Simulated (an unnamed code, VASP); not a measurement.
## Two plane-wave programs on Ag

```
Ag
1.0
     1.47305    0.85046    7.20465
    -1.47305    0.85046    7.20465
     0.00000   -1.70093    7.20465
Ag
3
Direct
  0.20264 0.21911 0.24081
  0.78126 0.76484 0.78807
  0.97420 0.00761 0.01829
```

Change from the starting cell: atoms moved at random, drawn with an rms of 0.05 Å.

Alike in both runs: task single point; functional PBE; k mesh 10 × 10 × 10; occupations fermi-dirac, width 0.05 eV; no spin polarisation.

|  | VASP | unnamed code |
| --- | --- | --- |
| version | VASP 6.6.1 | unnamed code |
| potentials or method | VASP PAW PBE potentials, release 64 (Ag) | unnamed-code PAW |
| plane-wave cutoff (eV) | 520 | 420 |
| valence electrons in the cell | 33 | 57 |

|  | VASP | unnamed code | unnamed code less VASP |
| --- | --- | --- | --- |
| gap on the k mesh at the Fermi level (eV) | none | none | - |
| pressure (GPa) | -0.7 | -0.6 | +0.07 |
| traceless stress, the component that is largest in VASP (GPa) | -0.27 | -0.27 | +0.002 |
| rms of the force components (eV/Å) | 0.073 | 0.074 | +0.0009 |

Atom by atom the forces differ by 0.001 eV/Å (rms over components). A gap of «none» marks a metal or a gap that the smearing closes. VASP's potentials hold 33 valence electrons a cell and the unnamed code's 57, so a difference there can come from the potentials and not from the codes.

Time and hardware:

|  | VASP | unnamed code |
| --- | --- | --- |
| wall time | not given | 32 s |
| run on | 1 core | 2 threads |
| processor | Intel Xeon Platinum 8259CL (Skylake/Cascade Lake) | Arm Neoverse V1 |
| launch command | `mpirun -np 1 vasp_std > vasp.out` | `dft run input.yaml --threads 2 --pin off --max-ram 5120MiB --backend cpu --events-out ev --progress --plain --runs-dir out` |

Each run was timed once on a shared host, so it is rough. A run may also have computed things that aren't shown. The unnamed code was a development build. These times show the scale of the cost.
